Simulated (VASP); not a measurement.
Input of a VASP 6.6.1 run:

File INCAR:

```
  PREC = Accurate
  ENCUT = 520
  EDIFF = 1E-6
  ISMEAR = -1
  SIGMA = 0.05
  LREAL = F
  LASPH = T
  NELM = 120
  ALGO = Normal
  ISIF = 2
  LWAVE = F
  LCHARG = T
  GGA = PE
  IVDW = 12
  LELF = T
  LVHAR = T
  NBANDS = 47
  GGA_COMPAT = F
```

The input KPOINTS:

```
regular mesh
0
Gamma
  2 2 2
```

Contents of POSCAR:

```
Mg9O8
1.0
    0.0000000000      4.1988000000      4.1988000000
    4.1988000000      0.0000000000      4.1988000000
    4.1988000000      4.1988000000      0.0000000000
Mg O
9 8
Direct
   -0.0100915738      0.0262257073     -0.0053726065
    0.0388113270     -0.0247832714      0.4869488902
    0.0004629894      0.5137429742     -0.0075526341
    0.0168494570      0.5281091026      0.4832474755
    0.4915933124     -0.0277498333      0.0410812613
    0.4461343717      0.0703189006      0.4733959703
    0.4862738163      0.5237202296      0.0166165333
    0.5689848290      0.2782781985      0.5736671192
    0.5383163047      0.6532629561      0.5287804849
    0.2359381252      0.2759505097      0.2343300467
    0.2190622321      0.2562216586      0.7611564018
    0.2252350672      0.7820603506      0.2222139659
    0.2183737020      0.7943351672      0.7735728065
    0.7536630704      0.2504535820      0.2274243832
    0.7558220206      0.2757979661      0.7519094741
    0.7885841193      0.7779146423      0.2071208441
    0.7285139802      0.7950658521      0.7275565638
```

Potentials or basis: VASP PAW PBE potentials, release 64 (Mg, O).

Run with:

```bash
$ cat potpaw_PBE.64/Mg/POTCAR potpaw_PBE.64/O/POTCAR > POTCAR
$ mpirun -np 1 vasp_std > vasp.out
```

Question: What does it give for the pressure?

Answer: 41.4 GPa.

Question: What does it give for the dispersion energy per atom?

Answer: -0.336 eV.

Question: Predict the band gap on the k mesh.

Answer: 0.25 eV.

Stress tensor (GPa, compression positive):
```
44.99  1.06  6.28
 1.06 35.31  1.56
 6.28  1.56 43.78
```

Caveat: the k points lie up to 0.65 Å⁻¹ apart.

Run time: the PBE+D3(BJ) single point behind this (17 atoms in its input) took 1.9 min (wall time) on one MPI rank of Intel Xeon 8481C. The host was shared with other jobs.
